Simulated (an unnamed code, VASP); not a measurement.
## MoS2: VASP beside the unnamed code

```
Mo S
1.0
     1.43553    0.82880    7.09788
    -1.43553    0.82880    7.09788
     0.00000   -1.65761    7.09788
Mo S
1 2
Direct
  0.00000 0.00000 0.00000
  0.75633 0.75633 0.75633
  0.24367 0.24367 0.24367
```

Alike in both runs: task single point; functional PBE; dispersion D3(BJ); k mesh 18 × 18 × 18; occupations gaussian, width 0.15 eV; no spin polarisation.

|  | VASP | unnamed code |
| --- | --- | --- |
| version | VASP 6.6.1 | unnamed code |
| potentials or method | VASP PAW PBE potentials, release 64 (Mo_sv, S) | scalar-relativistic, plane waves, PAW |
| plane-wave cutoff (eV) | 520 | 420 |
| valence electrons in the cell | 26 | 26 |

```csv
,VASP,unnamed code,unnamed code less VASP
gap on the k mesh at the Fermi level (eV),none,none,-
pressure (GPa),-2.4,-2.3,+0.05
"traceless stress, the component that is largest in VASP (GPa)",-27.03,-26.95,+0.085
rms of the force components (eV/Å),1.049,1.046,-0.0030
```

Atom by atom the forces differ by 0.003 eV/Å (rms over components). A gap of «none» marks a metal or a gap that the smearing closes.

Run times:

|  | VASP | unnamed code |
| --- | --- | --- |
| wall time | not given | 7.3 s |
| run on | 1 core | 1 thread |
| processor | Intel Xeon 6975P-C (Granite Rapids) | AMD EPYC 9R45 (Zen 5) |
| launch command | `mpirun -np 1 vasp_std > vasp.out` | `dft run input.yaml --threads 1 --pin off --max-ram 2560MiB --backend cpu --events-out ev --progress --plain --runs-dir out` |

Each run was timed once on a shared host, so it is rough. A run may also have computed things that aren't shown. The unnamed code was a development build.
